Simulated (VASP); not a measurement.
# Be2CdS3 (P6/mmm) in VASP: a series of runs

Be2CdS3 is run at these levels: PBE; tasks: single point, relaxation of cell and atoms.

Everything below comes from runs of VASP 6.6.1. Logs are shortened: lines on timing, memory, paths and dates and some standing lists are left out, and cuts for length are marked.

## (1) The cell of the first run

The structure is hexagonal, space group P6/mmm (No. 191). The conventional cell has a = 3.891 Å, b = 3.891 Å, c = 9.425 Å, α = 90.00°, β = 90.00°, γ = 120.00°. Within 3.0 Å of Be (site symmetry -6m2) lie 3 S at 2.25 Å and 3 Be at 2.25 Å. Cd (site symmetry 6/mmm) has 2 S at 2.45 Å within 3.2 Å. Within 3.0 Å of S (site symmetry 6mm) lie 1 S at 2.26 Å and 1 Cd at 2.45 Å. S (site symmetry 6/mmm) has 6 Be at 2.25 Å and 2 S at 2.26 Å within 3.0 Å.

The cell was generated, and may not be a known phase.

## (2) Single point, PBE

INCAR

```
SYSTEM = Be2CdS3
  PREC = Accurate
  ENCUT = 600
  EDIFF = 1E-6
  ISMEAR = 0
  SIGMA = 0.15
  LREAL = .False.
  LASPH = .True.
  NELM = 120
  ALGO = Normal
  ISIF = 2
  LWAVE = .False.
  LCHARG = .False.
  GGA = PE
  NBANDS = 26
  GGA_COMPAT = .False.
```

KPOINTS

```
regular mesh
0
Gamma
  3 3 2
  0 0 0
```

POSCAR

```
Be2CdS3
1.0
    3.8911855643      0.0000000000      0.0000000000
   -1.9455927821      3.3698655495      0.0000000000
    0.0000000000      0.0000000000      9.4251880542
Be Cd S
2 1 3
Direct
    0.3333333333      0.6666666667      0.0000000000
    0.6666666667      0.3333333333      0.0000000000
    0.0000000000      0.0000000000      0.5000000000
    0.0000000000      0.0000000000      0.2397226000
    0.0000000000      0.0000000000      0.7602774000
    0.0000000000      0.0000000000      0.0000000000
```

Potentials or basis: VASP PAW PBE potentials, release 64 (Be, Cd, S).

The run is started by

```console
$ cat potpaw_PBE.64/Be/POTCAR potpaw_PBE.64/Cd/POTCAR potpaw_PBE.64/S/POTCAR > POTCAR
$ mpirun -np 1 vasp_std > vasp.out
```

OUTCAR:

```text
SYSTEM = Be2CdS3
   PREC = Accurate
   ENCUT = 600
   EDIFF = 1E-6
   ISMEAR = 0
   LREAL = .False.
   LASPH = .True.
   NELM = 120
   ISIF = 2
   GGA = PE

 ion  position               nearest neighbor table
   1  0.333  0.667  0.000-   6 2.25   2 2.25   2 2.25   6 2.25   6 2.25   2 2.25
   2  0.667  0.333  0.000-   6 2.25   1 2.25   1 2.25   6 2.25   6 2.25   1 2.25
   3  0.000  0.000  0.500-   4 2.45   5 2.45
   4  0.000  0.000  0.240-   6 2.26   3 2.45
   5  0.000  0.000  0.760-   6 2.26   3 2.45
   6  0.000  0.000  0.000-   1 2.25   2 2.25   1 2.25   2 2.25   2 2.25   1 2.25   4 2.26   5 2.26

  LATTYP: Found a hexagonal cell.
 ALAT       =     3.8911855643
 C/A-ratio  =     2.4221893041

  Lattice vectors:

 A1 = (   3.8911855643,   0.0000000000,   0.0000000000)
 A2 = (  -1.9455927821,   3.3698655495,   0.0000000000)
 A3 = (   0.0000000000,   0.0000000000,   9.4251880542)

Analysis of symmetry for initial positions (statically):
=====================================================================
 Subroutine PRICEL returns:
 Original cell was already a primitive cell.

 Routine SETGRP: Setting up the symmetry group for a
 hexagonal supercell.

 Subroutine GETGRP returns: Found 24 space group operations
 (whereof 24 operations were pure point group operations)
 out of a pool of 24 trial point group operations.

The static configuration has the point symmetry D_6h.

Analysis of symmetry for dynamics (positions and initial velocities):
=====================================================================
 Subroutine PRICEL returns:
 Original cell was already a primitive cell.

 Routine SETGRP: Setting up the symmetry group for a
 hexagonal supercell.

 Subroutine GETGRP returns: Found 24 space group operations
 (whereof 24 operations were pure point group operations)
 out of a pool of 24 trial point group operations.

The dynamic configuration has the point symmetry D_6h.

 Subroutine INISYM returns: Found 24 space group operations
 (whereof 24 operations are pure point group operations),
 and found     1 'primitive' translations

----------------------------------------------------------------------------------------

                                     Primitive cell

  volume of cell :     123.5903

  direct lattice vectors                    reciprocal lattice vectors
     3.891185564  0.000000000  0.000000000     0.256991085  0.148373872  0.000000000
    -1.945592782  3.369865550  0.000000000     0.000000000  0.296747744  0.000000000
     0.000000000  0.000000000  9.425188054     0.000000000  0.000000000  0.106098679

  length of vectors
     3.891185564  3.891185564  9.425188054     0.296747744  0.296747744  0.106098679

  position of ions in fractional coordinates (direct lattice)
     0.333333333  0.666666667  0.000000000
     0.666666667  0.333333333  0.000000000
     0.000000000  0.000000000  0.500000000
     0.000000000  0.000000000  0.239722600
     0.000000000  0.000000000  0.760277400
     0.000000000  0.000000000  0.000000000

  ion indices of the primitive-cell ions
   primitive index   ion index
                 1           1
                 2           2
                 3           3
                 4           4
                 5           5
                 6           6

----------------------------------------------------------------------------------------

 KPOINTS: regular mesh

Automatic generation of k-mesh.
 Grid dimensions read from file:
 generate k-points for:    3    3    2

 Generating k-lattice:

  Cartesian coordinates                     Fractional coordinates (reciprocal lattice)
     0.085663695  0.049457957  0.000000000     0.333333333 -0.000000000  0.000000000
     0.000000000  0.098915915  0.000000000     0.000000000  0.333333333  0.000000000
     0.000000000  0.000000000  0.053049339     0.000000000  0.000000000  0.500000000

  Length of vectors
     0.098915915  0.098915915  0.053049339

  Shift w.r.t. Gamma in fractional coordinates (k-lattice)
     0.000000000  0.000000000  0.000000000

 Subroutine IBZKPT returns following result:
 ===========================================

 Found      6 irreducible k-points:

 Following reciprocal coordinates:
            Coordinates               Weight
  0.000000  0.000000  0.000000      1.000000
  0.333333  0.000000  0.000000      6.000000
  0.333333  0.333333  0.000000      2.000000
  0.000000  0.000000  0.500000      1.000000
  0.333333  0.000000  0.500000      6.000000
  0.333333  0.333333  0.500000      2.000000
   k-points           NKPTS =      6   k-points in BZ     NKDIM =      6   number of bands    NBANDS=     26
   number of dos      NEDOS =    301   number of ions     NIONS =      6
   total plane-waves  NPLWV =  81920
   dimension x,y,z NGX =    32 NGY =   32 NGZ =   80
   dimension x,y,z NGXF=    64 NGYF=   64 NGZF=  160
   ions per type =               2   1   3
   NGX,Y,Z   is equivalent  to a cutoff of  13.67, 13.67, 14.11 a.u.
   NGXF,Y,Z  is equivalent  to a cutoff of  27.34, 27.34, 28.22 a.u.
 SYSTEM =  Be2CdS3
   PREC   = accura    normal or accurate (medium, high low for compatibility)
   ISTART =      0    job   : 0-new  1-cont  2-samecut
   ICHARG =      2    charge: 1-file 2-atom 10-const
   ISPIN  =      1    spin polarized calculation?
   LNONCOLLINEAR =      F non collinear calculations
   LSORBIT =      F    spin-orbit coupling
   LASPH  =      T    aspherical Exc in radial PAW
   ENCUT  =  600.0 eV  44.10 Ry    6.64 a.u.   7.77  7.77 18.82*2*pi/ulx,y,z
   NELM   =    120;   NELMIN=  2; NELMDL= -5     # of ELM steps
   EDIFF  = 0.1E-05   stopping-criterion for ELM
   LREAL  =      F    real-space projection
   EDIFFG = 0.1E-04   stopping-criterion for IOM
   NSW    =      0    number of steps for IOM
   IBRION =     -1    ionic relax: 0-MD 1-quasi-New 2-CG
   NFREE  =      0    steps in history (QN), initial steepest desc. (CG)
   ISIF   =      2    stress and relaxation
   ISYM   =      2    0-nonsym 1-usesym 2-fastsym
   POTIM  = 0.5000    time-step for ionic-motion
   TEBEG  =    0.0;   TEEND  =   0.0 temperature during run
   PSTRESS=    0.0 pullay stress
   NELECT =      34.0000    total number of electrons
   NUPDOWN=      -1.0000    fix difference up-down
   EMIN   =  10.00;   EMAX   =-10.00  energy-range for DOS
   EFERMI =   0.00;   METHOD = LEGACY
   ISMEAR =     0;   SIGMA  =   0.15  broadening in eV -4-tet -1-fermi 0-gaus
   EFERMI_NEDOS =   21; number of points for ismear=-14 and -15
   IALGO  =     38    algorithm
   IMIX   =      4    mixing-type and parameters
     AMIX     =   0.40;   BMIX     =  1.00
     AMIX_MAG =   1.60;   BMIX_MAG =  1.00
  volume/ion in A,a.u.               =      20.60       139.00
  Fermi-wavevector in a.u.,A,eV,Ry     =   1.064730  2.012049 15.424254  1.133651
  Thomas-Fermi vector in A             =   2.200258
   LORBIT       =      0    0 simple, 1 ext, 2 COOP (PROOUT), +10 PAW based schemes
   GGA     = PE    functional components
   LHFCALC =     F    Hartree Fock is set to
   AEXX    =    0.0000 exact exchange contribution
   IVDW    =     0    specifies the selected vdW correction
   LEPSILON=     F    determine dielectric tensor
   LRPA    =     F    only Hartree local field effects (RPA)
 non-spin polarized calculation
 Gauss-broadening in eV      SIGMA  =   0.15
  energy-cutoff  :      600.00
  volume of cell :      123.59
 maximum number of plane-waves:      4154
 NGX is ok and might be reduce to    32

 number of electron      34.0000006 magnetization

 Free energy of the ion-electron system (eV)
  ---------------------------------------------------
  ext. energy  EPLUGINS =         0.00000000
  ---------------------------------------------------
  free energy    TOTEN  =       -17.12137907 eV

  energy without entropy =      -17.07570997  energy(sigma->0) =      -17.09854452

 E-fermi :   2.4316     XC(G=0):  -8.9182

 val. band max:        2.4023634261   @ k =   0.3333   0.0000   0.5000
 cond. band min:       2.5785839870   @ k =   0.0000   0.0000   0.0000
 fundamental gap:      0.1762205609
 Fermi energy:         2.4316392948

 k-point     1 :       0.0000    0.0000    0.0000
  band No.  band energies     occupation
      1     -13.6500      2.00000
      2     -10.1316      2.00000
      3      -9.0545      2.00000
      4      -5.8036      2.00000
      5      -5.8036      2.00000
      6      -5.7684      2.00000
[... 18 lines left out ...]
     25      10.0720      0.00000
     26      10.6825      0.00000

 k-point     2 :       0.3333    0.0000    0.0000
  band No.  band energies     occupation
      1     -13.3016      2.00000
      2      -9.8359      2.00000
      3      -8.8321      2.00000
      4      -5.8520      2.00000
      5      -5.8509      2.00000
      6      -5.7865      2.00000
[... 18 lines left out ...]
     25       9.4160      0.00000
     26      10.1306      0.00000

 k-point     3 :       0.3333    0.3333    0.0000
  band No.  band energies     occupation
      1     -13.1017      2.00000
      2      -9.6741      2.00000
      3      -8.7135      2.00000
      4      -5.8447      2.00000
      5      -5.8447      2.00000
      6      -5.7414      2.00000
[... 18 lines left out ...]
     25       6.4306      0.00000
     26      10.7533      0.00000

 k-point     4 :       0.0000    0.0000    0.5000
  band No.  band energies     occupation
      1     -13.6439      2.00000
      2     -10.3349      2.00000
      3      -8.5813      2.00000
      4      -6.3457      2.00000
      5      -5.8036      2.00000
      6      -5.8036      2.00000
[... 18 lines left out ...]
     25      10.0027      0.00000
     26      10.0027      0.00000

 k-point     5 :       0.3333    0.0000    0.5000
  band No.  band energies     occupation
      1     -13.2948      2.00000
      2     -10.0596      2.00000
      3      -8.3151      2.00000
      4      -6.2470      2.00000
      5      -5.8559      2.00000
      6      -5.8340      2.00000
[... 18 lines left out ...]
     25       8.6780      0.00000
     26       9.8158      0.00000

 k-point     6 :       0.3333    0.3333    0.5000
  band No.  band energies     occupation
      1     -13.0944      2.00000
      2      -9.9115      2.00000
      3      -8.1670      2.00000
      4      -6.1878      2.00000
      5      -5.8494      2.00000
      6      -5.8494      2.00000
[... 18 lines left out ...]
     25       8.6672      0.00000
     26      11.2557      0.00000

------------------------ aborting loop because EDIFF is reached ----------------------------------------

  FORCE on cell =-STRESS in cart. coord.  units (eV):
  Direction    XX          YY          ZZ          XY          YZ          ZX
  --------------------------------------------------------------------------------------
  -------------------------------------------------------------------------------------
  Total        0.1333318      0.1333318      0.7411298      0.0000000      0.0000000      0.0000000
  in kB        1.7284619      1.7284619      9.6077196      0.0000000      0.0000000      0.0000000
  external PRESSURE =       4.3548811 kB  Pullay stress =       0.0000000 kB

 VOLUME and BASIS-vectors are now :
 -----------------------------------------------------------------------------
  energy-cutoff  :      600.00
  volume of cell :      123.59
      direct lattice vectors                 reciprocal lattice vectors
     3.891185564  0.000000000  0.000000000     0.256991085  0.148373872  0.000000000
    -1.945592782  3.369865550  0.000000000     0.000000000  0.296747744  0.000000000
     0.000000000  0.000000000  9.425188054     0.000000000  0.000000000  0.106098679

 POSITION                                       TOTAL-FORCE (eV/Angst)
 -----------------------------------------------------------------------------------
     -0.00000      2.24658      0.00000         0.000000      0.000000     -0.000000
      1.94559      1.12329      0.00000        -0.000000      0.000000     -0.000000
      0.00000      0.00000      4.71259         0.000000      0.000000     -0.000000
      0.00000      0.00000      2.25943         0.000000     -0.000000     -0.060164
      0.00000      0.00000      7.16576        -0.000000      0.000000      0.060164
      0.00000      0.00000      0.00000         0.000000      0.000000     -0.000000
 -----------------------------------------------------------------------------------
    total drift:                                0.000000     -0.000000     -0.000000

  FREE ENERGIE OF THE ION-ELECTRON SYSTEM (eV)
  ---------------------------------------------------
  free  energy   TOTEN  =       -17.1213790734 eV

  energy  without entropy=      -17.0757099725  energy(sigma->0) =      -17.09854452
```

Wall time 24 s (1 thread of Intel Xeon 8481C, shared host); peak memory 0.27 GiB.

What came out:

```yaml
Free_energy: -17.1214 eV
Pressure: 0.4 GPa
Largest_force: 0.060 eV/Å
Band_gap_on_the_k_mesh: zero (bands 17 and 18 overlap by 2.36 eV)
```

Forces on the atoms (eV/Å):
```
Be   0.000  0.000  0.000
Be   0.000  0.000  0.000
Cd   0.000  0.000  0.000
S    0.000  0.000 -0.060
S    0.000  0.000  0.060
S    0.000  0.000  0.000
```

Caveat: the k points lie up to 0.62 Å⁻¹ apart, too coarse for converged energies and pressures of a metal.

## (3) Single point, PBE

This run uses another cell than the first one, of 23.47 Å³/atom.

INCAR

```
SYSTEM = Be2CdS3
PREC = Accurate
ENCUT = 600
EDIFF = 1E-6
ISMEAR = 0
SIGMA = 0.15
LREAL = .FALSE.
LASPH = .TRUE.
NELM = 120
ALGO = Normal
ISIF = 2
LWAVE = .FALSE.
LCHARG = .FALSE.
GGA = PE
NBANDS = 26
GGA_COMPAT = .FALSE.
```

KPOINTS

```
Automatic mesh
0
G
  3 3 2
  0 0 0
```

POSCAR

```
Be2CdS3
1.0
    4.1598982118      0.0000000027      0.0000000000
   -2.0799491082      3.6025775272      0.0000000000
    0.0000000000      0.0000000000      9.3952578169
Be Cd S
2 1 3
Direct
    0.3333333333      0.6666666667      0.5000000000
    0.6666666667      0.3333333333      0.5000000000
    0.0000000000      0.0000000000      0.5000000000
    0.0000000000      0.0000000000      0.2184923366
    0.0000000000      0.0000000000      0.7815076634
    0.0000000000      0.0000000000      0.0000000000
```

Potentials or basis: VASP PAW PBE potentials, release 64 (Be, Cd, S).

The run is started by

```console
$ cat potpaw_PBE.64/Be/POTCAR potpaw_PBE.64/Cd/POTCAR potpaw_PBE.64/S/POTCAR > POTCAR
$ mpirun -np 1 vasp_std > vasp.out
```

It took 21 s on 1 thread of Intel Xeon 8481C, shared host; peak memory 0.31 GiB.

It converged, with:

```
Free energy            : -16.3650 eV
Pressure               : 0.2 GPa
Largest force          : 0.126 eV/Å
Band gap on the k mesh : zero (bands 17 and 18 overlap by 0.98 eV)
```

Forces on the atoms (eV/Å):
```
Be   0.000  0.000  0.000
Be   0.000  0.000  0.000
Cd   0.000  0.000  0.000
S    0.000  0.000 -0.126
S    0.000  0.000  0.126
S    0.000  0.000  0.000
```

Stress tensor (GPa, compression positive):
```
 0.30  0.00  0.00
 0.00  0.30  0.00
 0.00  0.00 -0.02
```

Levels at points of the mesh, in eV from the Fermi level:
```csv
k point,band 14,band 15,band 16,band 17,band 18,band 19
"(0.00, 0.00, 0.00)",-1.40,0.21,0.24,0.27,0.27,2.39
"(0.00, 0.00, 0.50)",-1.54,-1.54,0.53,0.53,1.67,2.39
```

Caveat: the k points lie up to 0.58 Å⁻¹ apart, too coarse for converged energies and pressures of a metal.

## (4) Relaxation of cell and atoms, PBE

This run uses another cell than the first one, of 19.78 Å³/atom.

INCAR

```
PREC     = Accurate       # precision mode
ENCUT    = 600            # plane-wave cutoff, eV
EDIFF    = 1E-7           # SCF threshold, eV
ISMEAR   = 0              # smearing method
SIGMA    = 0.15           # smearing width, eV
LREAL    = F              # projectors in reciprocal space
LASPH    = T              # aspherical terms in the spheres
NELM     = 120            # most SCF steps
ALGO     = Normal         # electronic algorithm
ISIF     = 3              # what is computed and relaxed
LWAVE    = F              # write WAVECAR
LCHARG   = F              # write CHGCAR
GGA      = PE             # functional
IBRION   = 2              # ionic algorithm
NSW      = 36             # ionic steps
EDIFFG   = -0.08          # ionic threshold
GGA_COMPAT= F            
NELMIN   = 4
```

KPOINTS

```
Automatic mesh
0
Gamma
  3 3 2
```

POSCAR

```
Be2CdS3
1.0
    4.1051659400      0.0000000000      0.0000000000
   -2.0525829700      3.5551779900      0.0000000000
    0.0000000000      0.0000000000      8.1309487700
Be Cd S
2 1 3
Direct
    0.3333333300      0.6666666700      0.0000000000
    0.6666666700      0.3333333300      0.0000000000
    0.0000000000      0.0000000000      0.5000000000
    0.0000000000      0.0000000000      0.2338276400
    0.0000000000      0.0000000000      0.7661723600
    0.0000000000      0.0000000000      0.0000000000
```

The run is started by

```console
$ cat potpaw_PBE.64/Be/POTCAR potpaw_PBE.64/Cd/POTCAR potpaw_PBE.64/S/POTCAR > POTCAR
$ mpirun -np 1 vasp_std > vasp.out
```

Run time: 4.6 min. Hardware: 1 thread of Intel Xeon 8481C, shared host; peak memory 0.32 GiB.

Results (log left out):

| Property | Result |
| --- | --- |
| Free energy | -17.1214 eV |
| Relaxed volume | 20.68 Å³/atom |
| Relaxed cell | a = 3.895 Å, b = 3.895 Å, c = 9.444 Å, α = 90.00°, β = 90.00°, γ = 120.00° |
| Space group after relaxing (to 0.1 Å) | P6/mmm (No. 191) |
| Energy gained by relaxing | 564.7 meV/atom |
| Ionic steps | 9 |
| Pressure after relaxing | 0.2 GPa |
| Largest force after relaxing | 0.032 eV/Å |
| Band gap on the k mesh | zero (bands 17 and 18 overlap by 2.34 eV) |

Forces on the atoms (eV/Å):
```
Be   0.000  0.000  0.000
Be   0.000  0.000  0.000
Cd   0.000  0.000  0.000
S    0.000  0.000 -0.032
S    0.000  0.000  0.032
S    0.000  0.000  0.000
```

Stress tensor (GPa, compression positive):
```
0.07 0.00 0.00
0.00 0.07 0.00
0.00 0.00 0.50
```

The path:
| step | energy change (eV) | largest force (eV/Å) | pressure (GPa) | volume (Å³) |
| --- | --- | --- | --- | --- |
| 1 | 0.0000 | 4.8798 | 15.78 | 118.67 |
| 2 | -2.5044 | 1.6220 | -3.51 | 149.05 |
| 3 | -3.2385 | 0.7320 | -1.18 | 133.78 |
| 4 | -3.2379 | 0.7086 | -1.27 | 134.09 |
| 5 | -3.3036 | 0.5213 | -1.19 | 131.37 |
| 6 | -3.3288 | 0.3909 | -0.99 | 128.67 |
| 7 | -3.3808 | 0.2638 | 0.09 | 124.60 |
| 8 | -3.3833 | 0.1923 | 0.48 | 123.64 |
| 9 | -3.3881 | 0.0322 | 0.21 | 124.10 |

Final structure:
```
Be Cd S
1.0
     3.89534    0.00000    0.00000
    -1.94767    3.37346    0.00000
     0.00000    0.00000    9.44410
Be Cd S
2 1 3
Direct
  0.33333 0.66667 0.00000
  0.66667 0.33333 0.00000
  0.00000 0.00000 0.50000
  0.00000 0.00000 0.23943
  0.00000 0.00000 0.76057
  0.00000 0.00000 0.00000
```

Levels at points of the mesh, in eV from the Fermi level:
```tsv
k point	band 15	band 16	band 17	band 18	band 19	band 20
(0.00, 0.00, 0.00)	-0.34	-0.09	-0.09	0.15	0.15	1.69
(0.00, 0.00, 0.50)	-0.49	-0.49	-0.09	-0.09	0.34	0.34
```

Caveat: the k points lie up to 0.62 Å⁻¹ apart in the final cell, too coarse for converged energies and pressures of a metal; a cell axis changed by over 15 % at a fixed basis, so the end point is rough; the relaxation stopped at a loose force limit of 0.08 eV/Å, so its end isn't a converged minimum.

## (5) Overview

| task | cell | gap on the mesh (eV) | pressure (GPa) | largest force (eV/Å) |
| --- | --- | --- | --- | --- |
| single point | a = 3.891, b = 3.891, c = 9.425 Å, angles 90.0, 90.0, 120.0°, 6 atoms, atomic positions A | none | 0.4 | 0.06 |
| single point | a = 4.160, b = 4.160, c = 9.395 Å, angles 90.0, 90.0, 120.0°, 6 atoms, atomic positions B | none | 0.2 | 0.13 |
| relaxation of cell and atoms | relaxed from a = 4.105, b = 4.105, c = 8.131 Å, angles 90.0, 90.0, 120.0°, 6 atoms, atomic positions C | none | 0.2 | 0.03 |

Alike in all rows: level PBE; potentials or basis VASP PAW PBE potentials, release 64 (Be, Cd, S); no spin polarisation; k mesh 3 × 3 × 2; cutoff (eV) 600; smearing gaussian 0.15 eV.

Caveats: all runs use coarse meshes; a cell axis changed by over 15 % at a fixed basis, so the end point is rough (at least some runs); the relaxation stopped at a loose force limit of 0.08 eV/Å, so its end isn't a converged minimum (at least some runs).

Absolute energies hang on the potentials; compare differences alone.

The gap in the log of VASP goes by the Fermi energy; the results here count the filled bands.